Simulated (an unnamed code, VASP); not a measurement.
# Ca2Ge3Pd: VASP beside the unnamed code

```
Ca Ge Pd
1.0
     3.73398    0.00000    0.00000
    -1.86699    3.23372    0.00000
     0.00000    0.00000   21.52814
Ca Ge Pd
4 6 2
Direct
  0.33333 0.66667 0.92800
  0.66667 0.33333 0.42800
  0.66667 0.33333 0.07200
  0.33333 0.66667 0.57200
  0.00000 0.00000 0.50000
  0.00000 0.00000 0.00000
  0.33333 0.66667 0.36500
  0.66667 0.33333 0.86500
  0.66667 0.33333 0.63500
  0.33333 0.66667 0.13500
  0.00000 0.00000 0.25000
  0.00000 0.00000 0.75000
```

Alike in both runs: task single point; functional PBE; k mesh 6 × 6 × 1; occupations gaussian, width 0.1 eV; no spin polarisation.

|  | VASP | unnamed code |
| --- | --- | --- |
| version | VASP 6.6.1 | unnamed code |
| potentials or method | VASP PAW PBE potentials, release 64 (Ca_sv, Ge_d, Pd) | scalar-relativistic, plane waves, PAW |
| plane-wave cutoff (eV) | 520 | 420 |
| valence electrons in the cell | 144 | 160 |

VASP gave:

- gap on the k mesh at the Fermi level (eV): none
- pressure (GPa): 13.8
- traceless stress, the component that is largest in VASP (GPa): -6.22
- rms of the force components (eV/Å): 1.588

Question: What did the unnamed code give for the same quantities?

Answer: gap on the k mesh at the Fermi level (eV): none; pressure (GPa): 13.6; traceless stress, the component that is largest in VASP (GPa): -6.17; rms of the force components (eV/Å): 1.578.

Atom by atom the forces differ by 0.010 eV/Å (rms over components). A gap of «none» marks a metal or a gap that the smearing closes. VASP's potentials hold 144 valence electrons a cell and the unnamed code's 160, so a difference there can come from the potentials and not from the codes.

Time and hardware:

- unnamed code: 11 s of wall time on 1 thread of an Arm Neoverse V1, started by `dft run input.yaml --threads 1 --pin off --max-ram 2560MiB --backend cpu --events-out ev --progress --plain --runs-dir out`.

Each run was timed once on a host shared with other jobs, which can slow it. A time includes anything else that the run computed. The unnamed code was a development build.
